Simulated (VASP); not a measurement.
Set up this calculation in VASP 6.6.1, as the native input.

```yaml
Task: single point
Functional: r2SCAN
Dispersion: D3(BJ)
Potentials_or_basis: VASP PAW PBE potentials, release 64 (O, H, Mg, Cl)
Cutoff: 580 eV
k_mesh: 1 × 1 × 1
Occupations: fermi-dirac, width 0.05 eV
Spin: no spin polarisation
Dipole_correction: no
Further_INCAR_settings: ALGO = Normal; EDIFF = 1e-06; NBANDS = 37
```

The system is MgH8Cl2O4.

```
O H Mg Cl
1.0
     5.70827    0.00000    0.00000
     0.00000    5.70827    0.00000
     0.00000    0.00000    5.70827
O H Mg Cl
4 8 1 2
Cartesian
  -0.4125 4.9535 4.5299
  4.1500 3.1326 2.1142
  5.5458 -0.0808 1.5783
  4.3943 2.0819 4.7811
  0.5032 4.9429 4.0451
  -0.7160 5.4586 3.7314
  3.7759 3.9620 2.5632
  3.4063 2.3423 1.9718
  6.5427 -0.1928 1.8894
  5.3970 0.6312 0.9689
  3.4687 1.9711 5.1437
  4.0825 2.5835 4.0644
  5.2462 3.5399 0.4925
  1.5168 2.6434 0.8867
  2.3763 -0.5216 3.1323
```

One way to write it, as run:

POSCAR

```
MgH8Cl2O4
1.0
    5.7082670000      0.0000000000      0.0000000000
    0.0000000000      5.7082670000      0.0000000000
    0.0000000000      0.0000000000      5.7082670000
O H Mg Cl
4 8 1 2
Direct
   -0.0722636135      0.8677765073      0.7935683457
    0.7270157475      0.5487830194      0.3703751068
    0.9715382970     -0.0141549090      0.2764937239
    0.7698133251      0.3647166469      0.8375746965
    0.0881528492      0.8659195514      0.7086388916
   -0.1254321145      0.9562622071      0.6536835085
    0.6614792195      0.6940810582      0.4490329552
    0.5967310219      0.4103346953      0.3454288316
    1.1461797425     -0.0337755750      0.3309936273
    0.9454708408      0.1105764674      0.1697362790
    0.6076625358      0.3453062024      0.9010966025
    0.7151907926      0.4525892009      0.7120199528
    0.9190530156      0.6201356734      0.0862783749
    0.2657198761      0.4630827535      0.1553361116
    0.4162909689     -0.0913762443      0.5487304641
```

INCAR.step1

```
ALGO = Normal
EDIFF = 1E-5
ENCUT = 580
GGA = PE
GGA_COMPAT = False
ISMEAR = -1
LASPH = True
LCHARG = False
LREAL = False
LWAVE = True
NBANDS = 37
NELM = 120
PREC = Accurate
SIGMA = 0.05
```

INCAR.step2

```
ALGO = Normal
EDIFF = 1E-6
ENCUT = 580
GGA_COMPAT = False
ISIF = 2
ISMEAR = -1
ISTART = 1
IVDW = 12
LASPH = True
LCHARG = True
LELF = True
LMIXTAU = True
LREAL = False
LVHAR = True
LWAVE = False
METAGGA = R2SCAN
NBANDS = 37
NELM = 120
PREC = Accurate
SIGMA = 0.05
VDW_A1 = 0.49484001
VDW_A2 = 5.73083694
VDW_S6 = 1.0
VDW_S8 = 0.78981345
```

KPOINTS

```
k-points
0
Gamma
  1 1 1
```

Potentials or basis: VASP PAW PBE potentials, release 64 (O, H, Mg, Cl).

Run with:

```bash
$ cat potpaw_PBE.64/O/POTCAR potpaw_PBE.64/H/POTCAR potpaw_PBE.64/Mg/POTCAR potpaw_PBE.64/Cl/POTCAR > POTCAR
$ cp INCAR.step1 INCAR
$ mpirun -np 1 vasp_gam > vasp.out
$ cp INCAR.step2 INCAR
$ mpirun -np 1 vasp_gam > vasp.out
```

Results of the run:

The pressure is -2.2 GPa, the largest force is 3.870 eV/Å and the dispersion energy per atom is -0.032 eV.

Caveat: the k points lie up to 1.10 Å⁻¹ apart, too coarse for converged energies, forces and pressures; the atoms stand as in a frame of molecular dynamics; the PAW data sets were made with another functional, which shifts forces and pressure a little.

It took 90 s on 1 thread of Intel Xeon 8481C, with other jobs on the host, peak memory 0.35 GiB.
